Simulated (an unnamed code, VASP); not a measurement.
## WCl: VASP beside the unnamed code

```
CELL_PARAMETERS angstrom
0.00000 2.93837 2.93837
2.93837 0.00000 2.93837
2.93837 2.93837 0.00000
ATOMIC_POSITIONS crystal
W 0.50000 0.50000 0.50000
Cl 0.00000 0.00000 0.00000
```

Alike in both runs: task relaxation of cell and atoms; functional PBE; k mesh 6 × 6 × 6; occupations gaussian, width 0.2 eV; no spin polarisation.

|  | VASP | unnamed code |
| --- | --- | --- |
| version | VASP 6.6.1 | unnamed code |
| potentials or method | VASP PAW PBE potentials, release 64 (W_sv, Cl) | scalar-relativistic, plane waves, PAW |
| plane-wave cutoff (eV) | 500 | 420 |
| valence electrons in the cell | 21 | 21 |

VASP gave:

| Property | Result |
| --- | --- |
| gap on the k mesh at the Fermi level, each at its own relaxed structure (eV) | none |
| relaxed volume (Å³/atom) | 16.21 |
| relaxed length of the cell vector where the two differ most in proportion (Å) | 3.579 |

**Question.** Estimate the unnamed code's values.

**Answer.** gap on the k mesh at the Fermi level, each at its own relaxed structure (eV): none; relaxed volume (Å³/atom): 16.02; relaxed length of the cell vector where the two differ most in proportion (Å): 3.565.

A gap of «none» marks a metal or a gap that the smearing closes.

Spin-orbit coupling is off throughout. Noted on VASP's run: the volume moved by over 15 %; the highest band is partly filled, so the run has too few bands.

Run times:

- unnamed code: 5.1 s of wall time on 1 thread of an Arm Neoverse V2, started by `dft run input.yaml --threads 1 --pin off --max-ram 2560MiB --backend cpu --events-out ev --progress --plain --runs-dir out`.

Each time is that of a single run on a shared host, so it is rough. The unnamed code's time covers its whole relaxation, of 6 steps. The unnamed code was a development build.
